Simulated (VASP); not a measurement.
# HPb (chair sheet) in VASP: electric field gradients with PBEsol

Aim: the electric field gradients of HPb (chair sheet) with PBEsol.

Program: VASP 6.6.1. These are calculated values, not measurements. Logs are shortened: lines on timing, memory, paths and dates and some standing lists are left out, and cuts for length are marked.

### 1 The cell of the first run

The cell holds a slab with vacuum, 4 atoms: a = 4.912 Å, b = 4.912 Å, c = 20.422 Å, α = 90.00°, β = 90.00°, γ = 120.00°.

### 2 Electric field gradients, PBEsol

INCAR

```
PREC = Accurate ; ENCUT = 520
EDIFF = 1E-8 ; ISMEAR = -1
SIGMA = 0.05 ; LREAL = False
LASPH = True ; NELM = 100
ALGO = Normal ; ISIF = 2
LWAVE = False ; LCHARG = False
LDIPOL = True ; IDIPOL = 3
DIPOL = 0.5 0.5 0.500 ; GGA = PS
LEFG = True ; NBANDS = 23
```

KPOINTS

```
regular mesh
0
Gamma
  12 12 1
```

POSCAR

```
HPb
1.0
    4.9118194290      0.0000000000      0.0000000000
   -2.4559097145      4.2537604043      0.0000000000
    0.0000000000      0.0000000000     20.4218000000
Pb H
2 2
Direct
    0.3333333333      0.6666666667      0.4799438513
    0.6666666667      0.3333333333      0.5200561487
    0.3333333333      0.6666666667      0.3917391839
    0.6666666667      0.3333333333      0.6082608161
```

Potentials or basis: VASP PAW PBE potentials, release 64 (Pb_d, H).

On the command line:

```
$ cat potpaw_PBE.64/Pb_d/POTCAR potpaw_PBE.64/H/POTCAR > POTCAR
$ mpirun -np 1 vasp_std > vasp.out
```

OUTCAR:

```text
PREC = Accurate
   ENCUT = 520
   EDIFF = 1E-8
   ISMEAR = -1
   LREAL = False
   LASPH = True
   NELM = 100
   ISIF = 2
   GGA = PS

 ion  position               nearest neighbor table
   1  0.333  0.667  0.480-   3 1.80   2 2.95   2 2.95   2 2.95
   2  0.667  0.333  0.520-   4 1.80   1 2.95   1 2.95   1 2.95
   3  0.333  0.667  0.392-   1 1.80
   4  0.667  0.333  0.608-   2 1.80

  LATTYP: Found a hexagonal cell.
 ALAT       =     4.9118194290
 C/A-ratio  =     4.1576854148

  Lattice vectors:

 A1 = (   4.9118194290,   0.0000000000,   0.0000000000)
 A2 = (  -2.4559097145,   4.2537604043,   0.0000000000)
 A3 = (   0.0000000000,   0.0000000000,  20.4218000000)

Analysis of symmetry for initial positions (statically):
=====================================================================
 Subroutine PRICEL returns:
 Original cell was already a primitive cell.

 Routine SETGRP: Setting up the symmetry group for a
 hexagonal supercell.

 Subroutine GETGRP returns: Found 12 space group operations
 (whereof 12 operations were pure point group operations)
 out of a pool of 24 trial point group operations.

The static configuration has the point symmetry D_3d.

Analysis of symmetry for dynamics (positions and initial velocities):
=====================================================================
 Subroutine PRICEL returns:
 Original cell was already a primitive cell.

 Routine SETGRP: Setting up the symmetry group for a
 hexagonal supercell.

 Subroutine GETGRP returns: Found 12 space group operations
 (whereof 12 operations were pure point group operations)
 out of a pool of 24 trial point group operations.

The dynamic configuration has the point symmetry D_3d.

 Subroutine INISYM returns: Found 12 space group operations
 (whereof 12 operations are pure point group operations),
 and found     1 'primitive' translations

----------------------------------------------------------------------------------------

                                     Primitive cell

  volume of cell :     426.6870

  direct lattice vectors                    reciprocal lattice vectors
     4.911819429  0.000000000  0.000000000     0.203590546  0.117543057  0.000000000
    -2.455909715  4.253760404  0.000000000     0.000000000  0.235086113  0.000000000
     0.000000000  0.000000000 20.421800000     0.000000000  0.000000000  0.048967280

  length of vectors
     4.911819429  4.911819429 20.421800000     0.235086113  0.235086113  0.048967280

  position of ions in fractional coordinates (direct lattice)
     0.333333333  0.666666667  0.479943851
     0.666666667  0.333333333  0.520056149
     0.333333333  0.666666667  0.391739184
     0.666666667  0.333333333  0.608260816

  ion indices of the primitive-cell ions
   primitive index   ion index
                 1           1
                 2           2
                 3           3
                 4           4

----------------------------------------------------------------------------------------

 KPOINTS: regular mesh

Automatic generation of k-mesh.
 Grid dimensions read from file:
 generate k-points for:   12   12    1

 Generating k-lattice:

  Cartesian coordinates                     Fractional coordinates (reciprocal lattice)
     0.016965879  0.009795255  0.000000000     0.083333333  0.000000000  0.000000000
     0.000000000  0.019590509  0.000000000     0.000000000  0.083333333  0.000000000
     0.000000000  0.000000000  0.048967280     0.000000000  0.000000000  1.000000000

  Length of vectors
     0.019590509  0.019590509  0.048967280

  Shift w.r.t. Gamma in fractional coordinates (k-lattice)
     0.000000000  0.000000000  0.000000000

 Subroutine IBZKPT returns following result:
 ===========================================

 Found     19 irreducible k-points:

 Following reciprocal coordinates:
            Coordinates               Weight
  0.000000  0.000000  0.000000      1.000000
  0.083333 -0.000000  0.000000      6.000000
  0.166667 -0.000000  0.000000      6.000000
  0.250000 -0.000000  0.000000      6.000000
  0.333333 -0.000000  0.000000      6.000000
  0.416667  0.000000  0.000000      6.000000
[... 11 lines left out ...]
  0.333333  0.250000  0.000000     12.000000
  0.333333  0.333333  0.000000      2.000000
   k-points           NKPTS =     19   k-points in BZ     NKDIM =     19   number of bands    NBANDS=     23
   number of dos      NEDOS =    301   number of ions     NIONS =      4
   total plane-waves  NPLWV = 256000
   dimension x,y,z NGX =    40 NGY =   40 NGZ =  160
   dimension x,y,z NGXF=    80 NGYF=   80 NGZF=  320
   ions per type =               2   2
   NGX,Y,Z   is equivalent  to a cutoff of  13.54, 13.54, 13.02 a.u.
   NGXF,Y,Z  is equivalent  to a cutoff of  27.08, 27.08, 26.05 a.u.
 SYSTEM =  unknown system
   PREC   = accura    normal or accurate (medium, high low for compatibility)
   ISTART =      0    job   : 0-new  1-cont  2-samecut
   ICHARG =      2    charge: 1-file 2-atom 10-const
   ISPIN  =      1    spin polarized calculation?
   LNONCOLLINEAR =      F non collinear calculations
   LSORBIT =      F    spin-orbit coupling
   LASPH  =      T    aspherical Exc in radial PAW
   ENCUT  =  520.0 eV  38.22 Ry    6.18 a.u.   9.13  9.13 37.97*2*pi/ulx,y,z
   NELM   =    100;   NELMIN=  2; NELMDL= -5     # of ELM steps
   EDIFF  = 0.1E-07   stopping-criterion for ELM
   LREAL  =      F    real-space projection
   EDIFFG = 0.1E-06   stopping-criterion for IOM
   NSW    =      0    number of steps for IOM
   IBRION =     -1    ionic relax: 0-MD 1-quasi-New 2-CG
   NFREE  =      0    steps in history (QN), initial steepest desc. (CG)
   ISIF   =      2    stress and relaxation
   ISYM   =      2    0-nonsym 1-usesym 2-fastsym
   POTIM  = 0.5000    time-step for ionic-motion
   TEBEG  =    0.0;   TEEND  =   0.0 temperature during run
   PSTRESS=    0.0 pullay stress
   NELECT =      30.0000    total number of electrons
   NUPDOWN=      -1.0000    fix difference up-down
   EMIN   =  10.00;   EMAX   =-10.00  energy-range for DOS
   EFERMI =   0.00;   METHOD = LEGACY
   ISMEAR =    -1;   SIGMA  =   0.05  broadening in eV -4-tet -1-fermi 0-gaus
   EFERMI_NEDOS =   21; number of points for ismear=-14 and -15
   IALGO  =     38    algorithm
   IMIX   =      4    mixing-type and parameters
     AMIX     =   0.40;   BMIX     =  1.00
     AMIX_MAG =   1.60;   BMIX_MAG =  1.00
  volume/ion in A,a.u.               =     106.67       719.86
  Fermi-wavevector in a.u.,A,eV,Ry     =   0.675687  1.276863  6.211776  0.456553
  Thomas-Fermi vector in A             =   1.752777
   LORBIT       =      0    0 simple, 1 ext, 2 COOP (PROOUT), +10 PAW based schemes
   GGA     = PS    functional components
   LHFCALC =     F    Hartree Fock is set to
   AEXX    =    0.0000 exact exchange contribution
   IVDW    =     0    specifies the selected vdW correction
   LEPSILON=     F    determine dielectric tensor
   LRPA    =     F    only Hartree local field effects (RPA)
 non-spin polarized calculation
  energy-cutoff  :      520.00
  volume of cell :      426.69
 maximum number of plane-waves:     11526
 NGX is ok and might be reduce to    40
   NGX = 19   NGY = 19   NGZ = 75

 number of electron      30.0000003 magnetization

 dipolmoment           0.000000      0.000000     -0.000000 electrons x Angstroem

 Free energy of the ion-electron system (eV)
  ---------------------------------------------------
  ext. energy  EPLUGINS =         0.00000000
  ---------------------------------------------------
  free energy    TOTEN  =       -12.55147064 eV

  energy without entropy =      -12.54969310  energy(sigma->0) =      -12.55058187

 E-fermi :  -3.1108     XC(G=0):  -2.3760

 val. band max:       -3.1409789990   @ k =   0.0000   0.0000   0.0000
 cond. band min:      -2.7666647995   @ k =   0.0833  -0.0000   0.0000
 fundamental gap:      0.3743141995
 Fermi energy:        -3.1107601815

 k-point     1 :       0.0000    0.0000    0.0000
  band No.  band energies     occupation
      1     -19.9793      2.00000
      2     -19.9793      2.00000
      3     -19.8285      2.00000
      4     -19.8285      2.00000
      5     -19.8225      2.00000
      6     -19.6705      2.00000
[... 15 lines left out ...]
     22       1.9308      0.00000
     23       2.6959      0.00000

 k-point     2 :       0.0833   -0.0000    0.0000
  band No.  band energies     occupation
      1     -19.9889      2.00000
      2     -19.9865      2.00000
      3     -19.8316      2.00000
      4     -19.8160      2.00000
      5     -19.8137      2.00000
      6     -19.6672      2.00000
[... 15 lines left out ...]
     22       2.0366      0.00000
     23       2.8965      0.00000

 k-point     3 :       0.1667   -0.0000    0.0000
  band No.  band energies     occupation
      1     -20.0095      2.00000
      2     -20.0012      2.00000
      3     -19.8449      2.00000
      4     -19.7920      2.00000
      5     -19.7878      2.00000
      6     -19.6563      2.00000
[... 15 lines left out ...]
     22       2.2301      0.00000
     23       3.1187      0.00000
[... 365 lines left out ...]
 k-point    18 :       0.3333    0.2500    0.0000
  band No.  band energies     occupation
      1     -20.1156      2.00000
      2     -19.9574      2.00000
      3     -19.9218      2.00000
      4     -19.7167      2.00000
      5     -19.6916      2.00000
      6     -19.6511      2.00000
[... 15 lines left out ...]
     22       3.3509      0.00000
     23       3.8176      0.00000

 k-point    19 :       0.3333    0.3333    0.0000
  band No.  band energies     occupation
      1     -20.1226      2.00000
      2     -19.9374      2.00000
      3     -19.9374      2.00000
      4     -19.6860      2.00000
      5     -19.6839      2.00000
      6     -19.6839      2.00000
[... 15 lines left out ...]
     22       3.6071      0.00000
     23       3.6071      0.00000

------------------------ aborting loop because EDIFF is reached ----------------------------------------

 vacuum level on the upper side and lower side of the slab       (xc-potential included)        -0.033        -0.033

  FORCE on cell =-STRESS in cart. coord.  units (eV):
  Direction    XX          YY          ZZ          XY          YZ          ZX
  --------------------------------------------------------------------------------------
  -------------------------------------------------------------------------------------
  Total       -0.0385310     -0.0385310     -0.0977606     -0.0000000      0.0000000      0.0000000
  in kB       -0.1446808     -0.1446808     -0.3670836     -0.0000000      0.0000000      0.0000000
  external PRESSURE =      -0.2188151 kB  Pullay stress =       0.0000000 kB

 VOLUME and BASIS-vectors are now :
 -----------------------------------------------------------------------------
  energy-cutoff  :      520.00
  volume of cell :      426.69
      direct lattice vectors                 reciprocal lattice vectors
     4.911819429  0.000000000  0.000000000     0.203590546  0.117543057  0.000000000
    -2.455909715  4.253760404  0.000000000     0.000000000  0.235086113  0.000000000
     0.000000000  0.000000000 20.421800000     0.000000000  0.000000000  0.048967280

 POSITION                                       TOTAL-FORCE (eV/Angst)
 -----------------------------------------------------------------------------------
     -0.00000      2.83584      9.80132         0.000000     -0.000000     -0.012032
      2.45591      1.41792     10.62048        -0.000000      0.000000      0.012032
     -0.00000      2.83584      8.00002         0.000000      0.000000      0.012800
      2.45591      1.41792     12.42178         0.000000      0.000000     -0.012800
 -----------------------------------------------------------------------------------
    total drift:                               -0.000000     -0.000000     -0.000000

  FREE ENERGIE OF THE ION-ELECTRON SYSTEM (eV)
  ---------------------------------------------------
  free  energy   TOTEN  =       -12.5514706406 eV

  energy  without entropy=      -12.5496931045  energy(sigma->0) =      -12.55058187

 Electric field gradients (V/A^2)
---------------------------------------------------------------------
 ion       V_xx      V_yy      V_zz      V_xy      V_xz      V_yz
---------------------------------------------------------------------
   1     222.091   222.090  -444.181    -0.001     0.000    -0.000
   2     222.091   222.090  -444.181    -0.001     0.000    -0.000
   3      -3.907    -3.907     7.814     0.000     0.000    -0.000
   4      -3.907    -3.907     7.814     0.000     0.000    -0.000
---------------------------------------------------------------------

 Electric field gradients after diagonalization (V/A^2)
 (convention: |V_zz| > |V_xx| > |V_yy|)
----------------------------------------------------------------------
 ion       V_xx      V_yy      V_zz     asymmetry (V_yy - V_xx)/ V_zz
----------------------------------------------------------------------
   1     222.091   222.090  -444.181       0.000
   2     222.091   222.090  -444.181       0.000
   3      -3.907    -3.907     7.814       0.000
   4      -3.907    -3.907     7.814       0.000
----------------------------------------------------------------------

           NMR quadrupolar parameters

 Cq : quadrupolar parameter    Cq=e*Q*V_zz/h
 eta: asymmetry parameters     (V_yy - V_xx)/ V_zz
 Q  : nuclear electric quadrupole moment in mb (millibarn)
----------------------------------------------------------------------
 ion       Cq(MHz)       eta       Q (mb)
----------------------------------------------------------------------
   1      -1.074       0.000       1.000
   2      -1.074       0.000       1.000
   3       0.019       0.000       1.000
   4       0.019       0.000       1.000
----------------------------------------------------------------------

 vacuum level on the upper side and lower side of the slab         1.739         1.739
```

Wall time 7.6 min (1 thread of Intel Xeon 6975P-C, shared host); peak memory 0.64 GiB.

Results:

```
Free energy            : -12.5515 eV
Largest force          : 0.013 eV/Å
Band gap on the k mesh : zero (filled and empty bands touch)
```

Forces in eV/Å, atoms in the order of the input:
```
Pb   0.000  0.000 -0.012
Pb   0.000  0.000  0.012
H    0.000  0.000  0.013
H    0.000  0.000 -0.013
```

Electric field gradients, principal values (V/Å²):
```
atom    least   middle  greatest (by size)
1 Pb  222.090  222.091            -444.181
2 Pb  222.090  222.091            -444.181
 3 H   -3.907   -3.907               7.814
 4 H   -3.907   -3.907               7.814
```

Caveat: without QUAD_EFG the Cq values of the log hold for a quadrupole moment of 1 mb, not for the nuclei; the PAW data sets were made with another functional, which shifts forces and pressure a little; spin-orbit coupling is left out, which moves the levels of the heavy elements.
